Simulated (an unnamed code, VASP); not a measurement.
## NbAs: VASP beside the unnamed code

```
Nb As
1.0
     0.00000    2.64211    2.64211
     2.64211    0.00000    2.64211
     2.64211    2.64211    0.00000
Nb As
1 1
Direct
  0.00000 0.00000 0.00000
  0.50000 0.50000 0.50000
```

Alike in both runs: functional PBE; k mesh 6 × 6 × 6; occupations gaussian, width 0.1 eV; no spin polarisation.

The unnamed code relaxed the structure, and its values are those at the end. VASP's run is a single point on that final structure, the one shown.

```csv
,VASP,unnamed code
version,VASP 6.6.1,unnamed code
potentials or method,"VASP PAW PBE potentials, release 64 (Nb_sv, As)","scalar-relativistic, plane waves, PAW"
plane-wave cutoff (eV),520,420
valence electrons in the cell,18,28
```

|  | VASP | unnamed code | unnamed code less VASP |
| --- | --- | --- | --- |
| gap on the k mesh at the Fermi level (eV) | none | none | - |
| pressure (GPa) | -0.3 | -0.4 | -0.04 |

A gap of «none» marks a metal or a gap that the smearing closes. With one functional, cell and mesh, what is left measures potentials, basis and numerics. VASP's potentials hold 18 valence electrons a cell and the unnamed code's 28, so a difference there can come from the potentials and not from the codes.

Time and hardware:

|  | VASP | unnamed code |
| --- | --- | --- |
| wall time | not given | 2.2 s |
| run on | 1 core | 1 thread |
| processor | AMD EPYC 7R43 (Zen 3) | Intel Xeon 6975P-C (Granite Rapids) |
| launch command | `mpirun -np 1 vasp_std > vasp.out` | `dft run input.yaml --threads 1 --pin off --max-ram 2560MiB --backend cpu --events-out ev --progress --plain --runs-dir out` |

Each time is that of a single run on a host shared with other jobs, which can slow it. The unnamed code's time covers its whole relaxation, of 4 steps. The unnamed code was a development build. These times show the scale of the cost.
